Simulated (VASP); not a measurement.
# Ge (Cmcm) in VASP: further runs

Runs on Ge. Level: LDA. Tasks: single point.

Everything below comes from runs of VASP 6.6.1. Logs are shortened: lines on timing, memory, paths and dates and some standing lists are left out, and cuts for length are marked.

## (1) The cell of the first run

The structure is orthorhombic, space group Cmcm (No. 63). Conventional cell: a = 2.976 Å, b = 5.189 Å, c = 4.728 Å, α = 90.00°, β = 90.00°, γ = 90.00°. Ge (site symmetry m2m) has 12 Ge at 2.92 to 2.99 Å within 3.9 Å.

This isn't the form of Ge at room conditions, which is diamond.

## (2) Single point, LDA

Contents of INCAR:

```
PREC = Accurate ; ENCUT = 500
EDIFF = 1E-6 ; ISMEAR = -1
SIGMA = 0.1 ; LREAL = False
LASPH = True ; NELM = 120
ALGO = Normal ; ISIF = 2
LWAVE = False ; LCHARG = False
NBANDS = 21 ; GGA_COMPAT = False
```

Contents of KPOINTS:

```
regular mesh
0
Gamma
  3 3 2
```

Contents of POSCAR:

```
Ge
1.0
    1.4880529300     -2.5946896100      0.0000000000
    1.4880529300      2.5946896100      0.0000000000
    0.0000000000      0.0000000000      4.7275957900
Ge
2
Direct
    0.6665533705      0.3334466295      0.2500000005
    0.3334466295      0.6665533705      0.7499999995
```

Potentials or basis: VASP PAW LDA potentials, release 64 (Ge_d).

The run is started by

```
$ cat potpaw_LDA.64/Ge_d/POTCAR > POTCAR
$ mpirun -np 1 vasp_std > vasp.out
```

OUTCAR:

```text
PREC = Accurate
   ENCUT = 500
   EDIFF = 1E-6
   ISMEAR = -1
   LREAL = False
   LASPH = True
   NELM = 120
   ISIF = 2

 ion  position               nearest neighbor table
   1  0.667  0.333  0.250-
   2  0.333  0.667  0.750-

  LATTYP: Found a base centered orthorhombic cell.
 ALAT       =     2.9761058600
 B/A-ratio  =     1.7436809926
 C/A-ratio  =     1.5885173486

  Lattice vectors:

 A1 = (   1.4880529300,  -2.5946896100,   0.0000000000)
 A2 = (   1.4880529300,   2.5946896100,   0.0000000000)
 A3 = (   0.0000000000,   0.0000000000,   4.7275957900)

Analysis of symmetry for initial positions (statically):
=====================================================================
 Subroutine PRICEL returns:
 Original cell was already a primitive cell.

 Routine SETGRP: Setting up the symmetry group for a
 base centered orthorhombic supercell.

 Subroutine GETGRP returns: Found  8 space group operations
 (whereof  4 operations were pure point group operations)
 out of a pool of  8 trial point group operations.

The static configuration has the point symmetry C_2h.
 The point group associated with its full space group is D_2h.

Analysis of symmetry for dynamics (positions and initial velocities):
=====================================================================
 Subroutine PRICEL returns:
 Original cell was already a primitive cell.

 Routine SETGRP: Setting up the symmetry group for a
 base centered orthorhombic supercell.

 Subroutine GETGRP returns: Found  8 space group operations
 (whereof  4 operations were pure point group operations)
 out of a pool of  8 trial point group operations.

The dynamic configuration has the point symmetry C_2h.
 The point group associated with its full space group is D_2h.

 Subroutine INISYM returns: Found  8 space group operations
 (whereof  4 operations are pure point group operations),
 and found     1 'primitive' translations

----------------------------------------------------------------------------------------

                                     Primitive cell

[... 61 lines left out ...]
   NGX,Y,Z   is equivalent  to a cutoff of  13.34, 13.34, 12.66 a.u.
   NGXF,Y,Z  is equivalent  to a cutoff of  26.68, 26.68, 25.32 a.u.
 SYSTEM =  unknown system
   PREC   = accura    normal or accurate (medium, high low for compatibility)
   ISTART =      0    job   : 0-new  1-cont  2-samecut
   ICHARG =      2    charge: 1-file 2-atom 10-const
   ISPIN  =      1    spin polarized calculation?
   LNONCOLLINEAR =      F non collinear calculations
   LSORBIT =      F    spin-orbit coupling
   LASPH  =      T    aspherical Exc in radial PAW
   ENCUT  =  500.0 eV  36.75 Ry    6.06 a.u.   5.45  5.45  8.62*2*pi/ulx,y,z
   NELM   =    120;   NELMIN=  2; NELMDL= -5     # of ELM steps
   EDIFF  = 0.1E-05   stopping-criterion for ELM
   LREAL  =      F    real-space projection
   EDIFFG = 0.1E-04   stopping-criterion for IOM
   NSW    =      0    number of steps for IOM
   IBRION =     -1    ionic relax: 0-MD 1-quasi-New 2-CG
   NFREE  =      0    steps in history (QN), initial steepest desc. (CG)
   ISIF   =      2    stress and relaxation
   ISYM   =      2    0-nonsym 1-usesym 2-fastsym
   POTIM  = 0.5000    time-step for ionic-motion
   TEBEG  =    0.0;   TEEND  =   0.0 temperature during run
   PSTRESS=    0.0 pullay stress
   NELECT =      28.0000    total number of electrons
   NUPDOWN=      -1.0000    fix difference up-down
   EMIN   =  10.00;   EMAX   =-10.00  energy-range for DOS
   EFERMI =   0.00;   METHOD = LEGACY
   ISMEAR =    -1;   SIGMA  =   0.10  broadening in eV -4-tet -1-fermi 0-gaus
   EFERMI_NEDOS =   21; number of points for ismear=-14 and -15
   IALGO  =     38    algorithm
   IMIX   =      4    mixing-type and parameters
     AMIX     =   0.40;   BMIX     =  1.00
     AMIX_MAG =   1.60;   BMIX_MAG =  1.00
  volume/ion in A,a.u.               =      18.25       123.18
  Fermi-wavevector in a.u.,A,eV,Ry     =   1.498544  2.831837 30.553702  2.245634
  Thomas-Fermi vector in A             =   2.610289
   LORBIT       =      0    0 simple, 1 ext, 2 COOP (PROOUT), +10 PAW based schemes
   GGA     = CA    functional components
   LHFCALC =     F    Hartree Fock is set to
   AEXX    =    0.0000 exact exchange contribution
   IVDW    =     0    specifies the selected vdW correction
   LEPSILON=     F    determine dielectric tensor
   LRPA    =     F    only Hartree local field effects (RPA)
 non-spin polarized calculation
  energy-cutoff  :      500.00
  volume of cell :       36.51
 maximum number of plane-waves:       957
 NGX is ok and might be reduce to    24

 number of electron      28.0000012 magnetization

 Free energy of the ion-electron system (eV)
  ---------------------------------------------------
  ext. energy  EPLUGINS =         0.00000000
  ---------------------------------------------------
  free energy    TOTEN  =       -10.69606268 eV

  energy without entropy =      -10.67135236  energy(sigma->0) =      -10.68370752

 E-fermi :   6.6214     XC(G=0): -11.7566

 val. band max:        5.2279923522   @ k =   0.3333  -0.0000   0.5000
 cond. band min:       6.7063370254   @ k =   0.3333   0.3333   0.0000
 fundamental gap:      1.4783446733
 Fermi energy:         6.6214014027

 k-point     1 :       0.0000    0.0000    0.0000
  band No.  band energies     occupation
      1     -18.0337      2.00000
      2     -18.0221      2.00000
      3     -18.0069      2.00000
      4     -18.0032      2.00000
      5     -17.9986      2.00000
      6     -17.9977      2.00000
[... 181 lines left out ...]
     20      15.5475      0.00000
     21      19.6850      0.00000

------------------------ aborting loop because EDIFF is reached ----------------------------------------

  FORCE on cell =-STRESS in cart. coord.  units (eV):
  Direction    XX          YY          ZZ          XY          YZ          ZX
  --------------------------------------------------------------------------------------
  -------------------------------------------------------------------------------------
  Total        0.9387614      0.6832277     -6.1069764      0.0000000      0.0000000      0.0000000
  in kB       41.1994763     29.9848522   -268.0172209      0.0000000      0.0000000      0.0000000
  external PRESSURE =     -65.6109641 kB  Pullay stress =       0.0000000 kB

 VOLUME and BASIS-vectors are now :
 -----------------------------------------------------------------------------
  energy-cutoff  :      500.00
  volume of cell :       36.51
      direct lattice vectors                 reciprocal lattice vectors
     1.488052930 -2.594689610  0.000000000     0.336009553 -0.192701277  0.000000000
     1.488052930  2.594689610  0.000000000     0.336009553  0.192701277  0.000000000
     0.000000000  0.000000000  4.727595790     0.000000000  0.000000000  0.211524006

 POSITION                                       TOTAL-FORCE (eV/Angst)
 -----------------------------------------------------------------------------------
      1.48805     -0.86431      1.18190         0.000000     -0.017727      0.000000
      1.48805      0.86431      3.54570         0.000000      0.017727      0.000000
 -----------------------------------------------------------------------------------
    total drift:                               -0.000001      0.000000      0.000000

  FREE ENERGIE OF THE ION-ELECTRON SYSTEM (eV)
  ---------------------------------------------------
  free  energy   TOTEN  =       -10.6960626840 eV

  energy  without entropy=      -10.6713523551  energy(sigma->0) =      -10.68370752
```

Wall time 2.7 s (1 thread of Intel Xeon 8481C, shared host); peak memory 0.13 GiB.

Results:

```
Free energy            : -10.6961 eV
Pressure               : -6.6 GPa
Largest force          : 0.018 eV/Å
Band gap on the k mesh : zero (bands 14 and 15 overlap by 8.84 eV)
```

Forces in eV/Å, atoms in the order of the input:
```
Ge   0.000 -0.018  0.000
Ge   0.000  0.018  0.000
```

Levels at points of the mesh, in eV from the Fermi level:
```tsv
k point	band 12	band 13	band 14	band 15	band 16	band 17
(0.00, 0.00, 0.00)	-7.38	-5.35	6.65	6.77	8.74	8.85
(0.00, 0.00, 0.50)	-11.55	1.99	1.99	7.78	7.78	7.89
```

Caveat: the k points lie up to 0.81 Å⁻¹ apart, too coarse for converged energies and pressures of a metal.

## (3) Single point, LDA

Contents of INCAR:

```
SYSTEM = Ge
ALGO     = Normal         ! electronic algorithm
EDIFF    = 1E-6           ! SCF threshold, eV
ENCUT    = 500            ! plane-wave cutoff, eV
GGA      = CA             ! functional
GGA_COMPAT= .FALSE.      
ISIF     = 2              ! what is computed and relaxed
ISMEAR   = -1             ! smearing method
LASPH    = .TRUE.         ! aspherical terms in the spheres
LCHARG   = .FALSE.        ! write CHGCAR
LREAL    = .FALSE.        ! projectors in reciprocal space
LWAVE    = .FALSE.        ! write WAVECAR
NBANDS   = 21             ! bands
NELM     = 120            ! most SCF steps
PREC     = Accurate       ! precision mode
SIGMA    = 0.1            ! smearing width, eV
```

Contents of KPOINTS:

```
k-points
0
G
  11 11 6
  0 0 0
```

POSCAR is that of step 2.

Potentials or basis: VASP PAW LDA potentials, release 64 (Ge_d).

The run is started by

```
$ cat potpaw_LDA.64/Ge_d/POTCAR > POTCAR
$ mpirun -np 1 vasp_std > vasp.out
```

Run time: 75 s. Hardware: 1 thread of Intel Xeon 8481C, shared host; peak memory 0.19 GiB.

It converged, with:

| Item | Value |
| --- | --- |
| Free energy | -9.7849 eV |
| Pressure | -1.3 GPa |
| Largest force | 0.005 eV/Å |
| Band gap on the k mesh | zero (bands 14 and 15 overlap by 9.24 eV) |

Forces on the atoms (eV/Å):
```
Ge   0.000  0.005  0.000
Ge   0.000 -0.005  0.000
```

Stress tensor (GPa, compression positive):
```
-3.39  0.00  0.00
 0.00 -3.31  0.00
 0.00  0.00  2.87
```

Levels at points of the mesh, in eV from the Fermi level:
```tsv
k point	band 11	band 12	band 13	band 14	band 15	band 16	band 17	band 18
(0.00, 0.00, 0.00)	-13.44	-7.60	-5.56	6.44	6.55	8.51	8.63	9.89
(0.00, 0.00, 0.50)	-11.77	-11.77	1.78	1.78	7.56	7.56	7.68	7.68
```

Caveat: the stress differs along the axes, from -3 to 3 GPa.

The gap in the log of VASP goes by the Fermi energy; the results here count the filled bands.